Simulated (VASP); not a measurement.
A run of VASP 6.6.1 is set up as follows.

INCAR

```
SYSTEM = MgO
PREC     = Accurate       ! precision mode
ENCUT    = 520            ! plane-wave cutoff, eV
EDIFF    = 1E-7           ! SCF threshold, eV
ISMEAR   = 0              ! smearing method
SIGMA    = 0.02           ! smearing width, eV
LREAL    = .FALSE.        ! projectors in reciprocal space
LASPH    = .TRUE.         ! aspherical terms in the spheres
NELM     = 120            ! most SCF steps
ALGO     = Normal         ! electronic algorithm
ISIF     = 2              ! what is computed and relaxed
LWAVE    = .FALSE.        ! write WAVECAR
LCHARG   = .FALSE.        ! write CHGCAR
IBRION   = 2              ! ionic algorithm
NSW      = 60             ! ionic steps
EDIFFG   = -0.002         ! ionic threshold
GGA_COMPAT= .FALSE.      
NELMIN   = 4
```

KPOINTS

```
Automatic mesh
0
G
  8 8 8
  0 0 0
```

Contents of POSCAR:

```
MgO
1.0
    0.0149734625      2.0744972303      2.0595237678
    2.0744972303      0.0149734625      2.0595237678
    2.0894706928      2.0894706928      0.0000000000
Mg O
1 1
Direct
    0.0000000000      0.0000000000      0.0000000000
    0.5000000000      0.5000000000      0.5000000000
```

Potentials or basis: VASP PAW LDA potentials, release 64 (Mg, O).

The run is started by

```console
$ cat potpaw_LDA.64/Mg/POTCAR potpaw_LDA.64/O/POTCAR > POTCAR
$ mpirun -np 1 vasp_std > vasp.out
```

(1) Predict the band gap on the k mesh.

## Answers

(1) 5.12 eV.

Caveat: the cell differs from its parent crystal (strained cell).

Cost: the LDA relaxation behind this (2 atoms in its input) took 7.6 s of wall time on one MPI rank of Intel Xeon Platinum 8259CL (Skylake/Cascade Lake). The host was shared with other jobs, which can slow a run.
